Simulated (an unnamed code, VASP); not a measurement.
## Al in VASP and in the unnamed code

File INCAR:

```
SYSTEM = Al
ALGO = Normal ; EDIFF = 1E-7
ENCUT = 520 ; GGA = PS
ISIF = 2 ; ISMEAR = -1
ISPIN = 2 ; ISYM = 0
LASPH = .TRUE. ; LCHARG = .FALSE.
LORBIT = 11 ; LREAL = .FALSE.
LWAVE = .FALSE. ; MAGMOM = 1
NBANDS = 12 ; NELM = 150
PREC = Accurate ; SIGMA = 0.01
```

File KPOINTS:

```
k-points
0
G
  1 1 1
  0 0 0
```

POSCAR

```
Al
1.0
   14.0000000000      0.0000000000      0.0000000000
    0.0000000000     14.4000000000      0.0000000000
    0.0000000000      0.0000000000     14.8000000000
Al
1
Direct
    0.5000000000      0.5000000000      0.5000000000
```

Input for the unnamed code:

```yaml
crystal:
  lattice:
    - [14.0, 0.0, 0.0]
    - [0.0, 14.4, 0.0]
    - [0.0, 0.0, 14.8]
  atoms:
    - { symbol: Al, position: [0.5, 0.5, 0.5], spin: 1.0 }
  symmetry: { detect: false, time_reversal: true }
hamiltonian:
  xc: pbesol
  pseudopotentials:
    kind: paw
    paw:
      Al: "pseudopotentials/Al.paw"
basis:
  ecutwfc: 420
  fft_grid_basis: typed
kpoints:
  mp_grid: { grid: [1, 1, 1], shift: [0, 0, 0] }
magnetization:
  spin_polarized: true
scf:
  occupations: { method: fermi_dirac, width: 0.01 }
```

Alike in both runs: task single point; functional PBEsol; k mesh 1 × 1 × 1; occupations fermi-dirac, width 0.01 eV; collinear spin.

|  | VASP | unnamed code |
| --- | --- | --- |
| version | VASP 6.6.1 | unnamed code |
| potentials or method | VASP PAW PBE potentials, release 64 (Al), cutoff 520 eV | plane waves (420 eV) with PAW, scalar-relativistic |
| valence electrons in the cell | 3 | 3 |

|  | VASP | unnamed code | unnamed code less VASP |
| --- | --- | --- | --- |
| net moment per atom (μB) | 1.00 | 1.00 | 0.000 |
| size of the moment on the site where the two differ most (μB) | 0.14 | 1.00 | +0.862 |

VASP's potentials were made for PBE, not for PBEsol, and the unnamed code warns of the same on its side. Site moments also hang on the region over which each program counts them. The unnamed code's warnings: lower state not reached, negative dielectric reading, stability check not made.

How long it took:

|  | VASP | unnamed code |
| --- | --- | --- |
| wall time | not given | 99 s |
| run on | 1 core | 4 threads |
| processor | Intel Xeon 8259CL | Arm Neoverse V1 |
| launch command | `mpirun -np 1 vasp_gam > vasp.out` | `dft run input.yaml --threads 4 --pin off --max-ram 8192MiB --backend cpu --events-out ev --progress --plain --runs-dir out` |

Each time is that of a single run on a host shared with other jobs, which can slow it. A run may also have computed things that aren't shown. The unnamed code was a development build. These times show the scale of the cost.
